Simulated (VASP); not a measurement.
# Ta3Cr (Fm-3m) in VASP: a series of runs

Runs on Ta3Cr. Level: PBE. Tasks: single point, relaxation of cell and atoms.

Everything below comes from runs of VASP 6.6.1. Logs are shortened: lines on timing, memory, paths and dates and some standing lists are left out, and cuts for length are marked.

**1. The cell of the first run**

The structure is cubic, space group Fm-3m (No. 225). Conventional cell: a = 6.432 Å, b = 6.432 Å, c = 6.432 Å, α = 90.00°, β = 90.00°, γ = 90.00°. Within 3.7 Å of Ta (site symmetry -43m) lie 10 Ta at 2.79 to 3.22 Å and 4 Cr at 2.79 Å. Ta (site symmetry m-3m) has 8 Ta at 2.79 Å and 6 Cr at 3.22 Å within 3.7 Å. Within 3.7 Å of Cr (site symmetry m-3m) lie 14 Ta at 2.79 to 3.22 Å.

**2. Single point, PBE**

Contents of INCAR:

```
SYSTEM = Ta3Cr
PREC = Accurate ; ENCUT = 520
EDIFF = 1E-7 ; ISMEAR = 0
SIGMA = 0.1 ; LREAL = .FALSE.
LASPH = .TRUE. ; NELM = 80
ALGO = Fast ; ISIF = 2
LWAVE = .FALSE. ; LCHARG = .FALSE.
GGA = PE ; NBANDS = 30
```

Contents of KPOINTS:

```
Automatic mesh
0
G
  12 12 12
  0 0 0
```

Contents of POSCAR:

```
Ta3Cr
1.0
    0.0000000000      3.2160077037      3.2160077037
    3.2160077037      0.0000000000      3.2160077037
    3.2160077037      3.2160077037      0.0000000000
Ta Cr
3 1
Direct
    0.2500000000      0.2500000000      0.2500000000
    0.7500000000      0.7500000000      0.7500000000
    0.5000000000      0.5000000000      0.5000000000
    0.0000000000      0.0000000000      0.0000000000
```

Potentials or basis: VASP PAW PBE potentials, release 64 (Ta_pv, Cr_pv).

The run is started by

```bash
$ cat potpaw_PBE.64/Ta_pv/POTCAR potpaw_PBE.64/Cr_pv/POTCAR > POTCAR
$ mpirun -np 1 vasp_std > vasp.out
```

OUTCAR:

```text
SYSTEM = Ta3Cr
   PREC = Accurate
   ENCUT = 520
   EDIFF = 1E-7
   ISMEAR = 0
   LREAL = .FALSE.
   LASPH = .TRUE.
   NELM = 80
   ISIF = 2
   GGA = PE

 ion  position               nearest neighbor table
   1  0.250  0.250  0.250-   4 2.79   4 2.79   4 2.79   3 2.79   4 2.79   3 2.79   3 2.79   3 2.79
                             2 3.22   2 3.22   2 3.22   2 3.22   2 3.22   2 3.22
   2  0.750  0.750  0.750-   3 2.79   3 2.79   3 2.79   3 2.79   4 2.79   4 2.79   4 2.79   4 2.79
                             1 3.22   1 3.22   1 3.22   1 3.22   1 3.22   1 3.22
   3  0.500  0.500  0.500-   1 2.79   1 2.79   1 2.79   1 2.79   2 2.79   2 2.79   2 2.79   2 2.79
                             4 3.22   4 3.22   4 3.22   4 3.22   4 3.22   4 3.22
   4  0.000  0.000  0.000-   2 2.79   2 2.79   2 2.79   1 2.79   2 2.79   1 2.79   1 2.79   1 2.79
                             3 3.22   3 3.22   3 3.22   3 3.22   3 3.22   3 3.22

  LATTYP: Found a face centered cubic cell.
 ALAT       =     6.4320154074

  Lattice vectors:

 A1 = (   0.0000000000,   3.2160077037,   3.2160077037)
 A2 = (   3.2160077037,   0.0000000000,   3.2160077037)
 A3 = (   3.2160077037,   3.2160077037,   0.0000000000)

Analysis of symmetry for initial positions (statically):
=====================================================================
 Subroutine PRICEL returns:
 Original cell was already a primitive cell.

 Routine SETGRP: Setting up the symmetry group for a
 face centered cubic supercell.

 Subroutine GETGRP returns: Found 48 space group operations
 (whereof 48 operations were pure point group operations)
 out of a pool of 48 trial point group operations.

The static configuration has the point symmetry O_h .

Analysis of symmetry for dynamics (positions and initial velocities):
=====================================================================
 Subroutine PRICEL returns:
 Original cell was already a primitive cell.

 Routine SETGRP: Setting up the symmetry group for a
 face centered cubic supercell.

 Subroutine GETGRP returns: Found 48 space group operations
 (whereof 48 operations were pure point group operations)
 out of a pool of 48 trial point group operations.

The dynamic configuration has the point symmetry O_h .

 Subroutine INISYM returns: Found 48 space group operations
 (whereof 48 operations are pure point group operations),
 and found     1 'primitive' translations

----------------------------------------------------------------------------------------

                                     Primitive cell

  volume of cell :      66.5244

  direct lattice vectors                    reciprocal lattice vectors
     0.000000000  3.216007704  3.216007704    -0.155472264  0.155472264  0.155472264
     3.216007704  0.000000000  3.216007704     0.155472264 -0.155472264  0.155472264
     3.216007704  3.216007704  0.000000000     0.155472264  0.155472264 -0.155472264

  length of vectors
     4.548121711  4.548121711  4.548121711     0.269285861  0.269285861  0.269285861

  position of ions in fractional coordinates (direct lattice)
     0.250000000  0.250000000  0.250000000
     0.750000000  0.750000000  0.750000000
     0.500000000  0.500000000  0.500000000
     0.000000000  0.000000000  0.000000000

  ion indices of the primitive-cell ions
   primitive index   ion index
                 1           1
                 2           2
                 3           3
                 4           4

----------------------------------------------------------------------------------------

 KPOINTS: Automatic mesh

Automatic generation of k-mesh.
 Grid dimensions read from file:
 generate k-points for:   12   12   12

 Generating k-lattice:

  Cartesian coordinates                     Fractional coordinates (reciprocal lattice)
    -0.012956022  0.012956022  0.012956022     0.083333333  0.000000000  0.000000000
     0.012956022 -0.012956022  0.012956022     0.000000000  0.083333333  0.000000000
     0.012956022  0.012956022 -0.012956022     0.000000000  0.000000000  0.083333333

  Length of vectors
     0.022440488  0.022440488  0.022440488

  Shift w.r.t. Gamma in fractional coordinates (k-lattice)
     0.000000000  0.000000000  0.000000000

 Subroutine IBZKPT returns following result:
 ===========================================

 Found     72 irreducible k-points:

 Following reciprocal coordinates:
            Coordinates               Weight
  0.000000  0.000000  0.000000      1.000000
  0.083333  0.000000  0.000000      8.000000
  0.166667  0.000000  0.000000      8.000000
  0.250000  0.000000  0.000000      8.000000
  0.333333  0.000000  0.000000      8.000000
  0.416667  0.000000  0.000000      8.000000
[... 16 lines left out ...]
  0.500000  0.166667  0.000000     24.000000
 -0.416667  0.166667  0.000000     24.000000
 [... further k-points ...]
   k-points           NKPTS =     72   k-points in BZ     NKDIM =     72   number of bands    NBANDS=     30
   number of dos      NEDOS =    301   number of ions     NIONS =      4
   total plane-waves  NPLWV =  46656
   dimension x,y,z NGX =    36 NGY =   36 NGZ =   36
   dimension x,y,z NGXF=    72 NGYF=   72 NGZF=   72
   ions per type =               3   1
   NGX,Y,Z   is equivalent  to a cutoff of  13.16, 13.16, 13.16 a.u.
   NGXF,Y,Z  is equivalent  to a cutoff of  26.32, 26.32, 26.32 a.u.
 SYSTEM =  Ta3Cr
   PREC   = accura    normal or accurate (medium, high low for compatibility)
   ISTART =      0    job   : 0-new  1-cont  2-samecut
   ICHARG =      2    charge: 1-file 2-atom 10-const
   ISPIN  =      1    spin polarized calculation?
   LNONCOLLINEAR =      F non collinear calculations
   LSORBIT =      F    spin-orbit coupling
   LASPH  =      T    aspherical Exc in radial PAW
   ENCUT  =  520.0 eV  38.22 Ry    6.18 a.u.   8.46  8.46  8.46*2*pi/ulx,y,z
   NELM   =     80;   NELMIN=  2; NELMDL= -5     # of ELM steps
   EDIFF  = 0.1E-06   stopping-criterion for ELM
   LREAL  =      F    real-space projection
   EDIFFG = 0.1E-05   stopping-criterion for IOM
   NSW    =      0    number of steps for IOM
   IBRION =     -1    ionic relax: 0-MD 1-quasi-New 2-CG
   NFREE  =      0    steps in history (QN), initial steepest desc. (CG)
   ISIF   =      2    stress and relaxation
   ISYM   =      2    0-nonsym 1-usesym 2-fastsym
   POTIM  = 0.5000    time-step for ionic-motion
   TEBEG  =    0.0;   TEEND  =   0.0 temperature during run
   PSTRESS=    0.0 pullay stress
   NELECT =      45.0000    total number of electrons
   NUPDOWN=      -1.0000    fix difference up-down
   EMIN   =  10.00;   EMAX   =-10.00  energy-range for DOS
   EFERMI =   0.00;   METHOD = LEGACY
   ISMEAR =     0;   SIGMA  =   0.10  broadening in eV -4-tet -1-fermi 0-gaus
   EFERMI_NEDOS =   21; number of points for ismear=-14 and -15
   IALGO  =     68    algorithm
   IMIX   =      4    mixing-type and parameters
     AMIX     =   0.40;   BMIX     =  1.00
     AMIX_MAG =   1.60;   BMIX_MAG =  1.00
  volume/ion in A,a.u.               =      16.63       112.23
  Fermi-wavevector in a.u.,A,eV,Ry     =   1.437094  2.715714 28.099295  2.065240
  Thomas-Fermi vector in A             =   2.556210
   LORBIT       =      0    0 simple, 1 ext, 2 COOP (PROOUT), +10 PAW based schemes
   GGA     = PE    functional components
   LHFCALC =     F    Hartree Fock is set to
   AEXX    =    0.0000 exact exchange contribution
   IVDW    =     0    specifies the selected vdW correction
   LEPSILON=     F    determine dielectric tensor
   LRPA    =     F    only Hartree local field effects (RPA)
 non-spin polarized calculation
 RMM-DIIS sequential band-by-band and
 Gauss-broadening in eV      SIGMA  =   0.10
  energy-cutoff  :      520.00
  volume of cell :       66.52
 maximum number of plane-waves:      1820
 NGX is ok and might be reduce to    36
   NGX = 17   NGY = 17   NGZ = 17

 number of electron      45.0000001 magnetization

 Free energy of the ion-electron system (eV)
  ---------------------------------------------------
  ext. energy  EPLUGINS =         0.00000000
  ---------------------------------------------------
  free energy    TOTEN  =       -44.65205631 eV

  energy without entropy =      -44.62766556  energy(sigma->0) =      -44.63986094

 E-fermi :   6.2256     XC(G=0): -12.7259

 val. band max:        6.2241030324   @ k =   0.3333   0.2500   0.0000
 cond. band min:       6.2324881707   @ k =  -0.1667   0.0833   0.0000
 fundamental gap:      0.0083851383
 Fermi energy:         6.2255765808

 k-point     1 :       0.0000    0.0000    0.0000
  band No.  band energies     occupation
      1     -36.3157      2.00000
      2     -36.3157      2.00000
      3     -36.3157      2.00000
      4     -27.6255      2.00000
      5     -27.6255      2.00000
      6     -27.6255      2.00000
[... 22 lines left out ...]
     29      11.5987      0.00000
     30      11.6780      0.00000

 k-point     2 :       0.0833    0.0000    0.0000
  band No.  band energies     occupation
      1     -36.3157      2.00000
      2     -36.3157      2.00000
      3     -36.3157      2.00000
      4     -27.6645      2.00000
      5     -27.6452      2.00000
      6     -27.6452      2.00000
[... 22 lines left out ...]
     29      11.0041      0.00000
     30      11.2592      0.00000

 k-point     3 :       0.1667    0.0000    0.0000
  band No.  band energies     occupation
      1     -36.3159      2.00000
      2     -36.3159      2.00000
      3     -36.3156      2.00000
      4     -27.7072      2.00000
      5     -27.6819      2.00000
      6     -27.6819      2.00000
[... 22 lines left out ...]
     29      10.7801      0.00000
     30      10.9582      0.00000

 k-point     4 :       0.2500    0.0000    0.0000
  band No.  band energies     occupation
      1     -36.3161      2.00000
      2     -36.3161      2.00000
      3     -36.3156      2.00000
      4     -27.7247      2.00000
      5     -27.7176      2.00000
      6     -27.7176      2.00000
[... 22 lines left out ...]
     29      10.0679      0.00000
     30      10.8540      0.00000

 k-point     5 :       0.3333    0.0000    0.0000
  band No.  band energies     occupation
      1     -36.3163      2.00000
      2     -36.3163      2.00000
      3     -36.3155      2.00000
      4     -27.7462      2.00000
      5     -27.7462      2.00000
      6     -27.7177      2.00000
[... 22 lines left out ...]
     29       9.5870      0.00000
     30      10.7787      0.00000
[... 526 lines left out ...]
     29       9.8677      0.00000
     30      10.1574      0.00000

 k-point    22 :       0.4167    0.1667    0.0000
  band No.  band energies     occupation
      1     -36.3168      2.00000
      2     -36.3166      2.00000
      3     -36.3152      2.00000
      4     -27.8199      2.00000
      5     -27.7944      2.00000
      6     -27.6744      2.00000
[... 22 lines left out ...]
     29       9.4855      0.00000
     30      10.2540      0.00000

 k-point    23 :       0.5000    0.1667    0.0000
  band No.  band energies     occupation
      1     -36.3169      2.00000
      2     -36.3165      2.00000
      3     -36.3155      2.00000
      4     -27.8174      2.00000
      5     -27.7921      2.00000
      6     -27.6844      2.00000
[... 22 lines left out ...]
     29       9.3979      0.00000
     30      10.3886      0.00000

 k-point    24 :      -0.4167    0.1667    0.0000
  band No.  band energies     occupation
      1     -36.3167      2.00000
      2     -36.3164      2.00000
      3     -36.3157      2.00000
      4     -27.8012      2.00000
      5     -27.7915      2.00000
      6     -27.6966      2.00000
[... 22 lines left out ...]
     29       9.5143      0.00000
     30      10.4881      0.00000

 [... further k-points ...]

------------------------ aborting loop because EDIFF is reached ----------------------------------------

  FORCE on cell =-STRESS in cart. coord.  units (eV):
  Direction    XX          YY          ZZ          XY          YZ          ZX
  --------------------------------------------------------------------------------------
  -------------------------------------------------------------------------------------
  Total        0.0251322      0.0251322      0.0251322     -0.0000000      0.0000000      0.0000000
  in kB        0.6052839      0.6052839      0.6052839     -0.0000000      0.0000000      0.0000000
  external PRESSURE =       0.6052839 kB  Pullay stress =       0.0000000 kB

 VOLUME and BASIS-vectors are now :
 -----------------------------------------------------------------------------
  energy-cutoff  :      520.00
  volume of cell :       66.52
      direct lattice vectors                 reciprocal lattice vectors
     0.000000000  3.216007704  3.216007704    -0.155472264  0.155472264  0.155472264
     3.216007704  0.000000000  3.216007704     0.155472264 -0.155472264  0.155472264
     3.216007704  3.216007704  0.000000000     0.155472264  0.155472264 -0.155472264

 POSITION                                       TOTAL-FORCE (eV/Angst)
 -----------------------------------------------------------------------------------
      1.60800      1.60800      1.60800        -0.000000     -0.000000     -0.000000
      4.82401      4.82401      4.82401         0.000000      0.000000      0.000000
      3.21601      3.21601      3.21601        -0.000000     -0.000000     -0.000000
      0.00000      0.00000      0.00000        -0.000000     -0.000000     -0.000000
 -----------------------------------------------------------------------------------
    total drift:                                0.000000      0.000000      0.000000

  FREE ENERGIE OF THE ION-ELECTRON SYSTEM (eV)
  ---------------------------------------------------
  free  energy   TOTEN  =       -44.6520563138 eV

  energy  without entropy=      -44.6276655618  energy(sigma->0) =      -44.63986094
```

Wall time 98 s (1 thread of Intel Xeon 6975P-C (Granite Rapids), shared host); peak memory 0.29 GiB.

What came out:

```yaml
Free_energy: -44.6521 eV
Pressure: 0.1 GPa
Band_gap_on_the_k_mesh: zero (an odd number of electrons rules out a gap without spin polarisation)
```

Caveat: spin-orbit coupling is left out, which moves the levels of the heavy elements; the run has no spin polarisation.

[end of part 1 of 2]
